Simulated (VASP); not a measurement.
A run of VASP 6.6.1:

File INCAR:

```
SYSTEM = KTaO3
PREC = Accurate ; ENCUT = 520
EDIFF = 1E-8 ; ISMEAR = -1
SIGMA = 0.02 ; LREAL = .False.
LASPH = .True. ; NELM = 120
ALGO = Normal ; ISIF = 2
LWAVE = .False. ; LCHARG = .False.
GGA = PS ; LEFG = .True.
NBANDS = 27 ; GGA_COMPAT = .False.
```

The input KPOINTS:

```
regular mesh
0
Gamma
  8 8 8
  0 0 0
```

The input POSCAR:

```
KTaO3
1.0
    3.9883000000      0.0000000000      0.0000000000
    0.0000000000      3.9883000000      0.0000000000
    0.0000000000      0.0000000000      3.9883000000
K Ta O
1 1 3
Direct
    0.5000000000      0.5000000000      0.5000000000
    0.0000000000      0.0000000000      0.0000000000
    0.5000000000      0.0000000000      0.0000000000
    0.0000000000      0.5000000000      0.0000000000
    0.0000000000      0.0000000000      0.5000000000
```

Potentials or basis: VASP PAW PBE potentials, release 64 (K_sv, Ta_pv, O).

Launch:

```bash
$ cat potpaw_PBE.64/K_sv/POTCAR potpaw_PBE.64/Ta_pv/POTCAR potpaw_PBE.64/O/POTCAR > POTCAR
$ mpirun -np 1 vasp_std > vasp.out
```

Hardware: 1 thread of Intel Xeon 8259CL (shared host).

How long does it take, and how much memory?

Run time: 2.1 min on 1 thread of Intel Xeon 8259CL, with other jobs on the host, peak memory 0.21 GiB. Counts: scf iterations 17, k points 35.
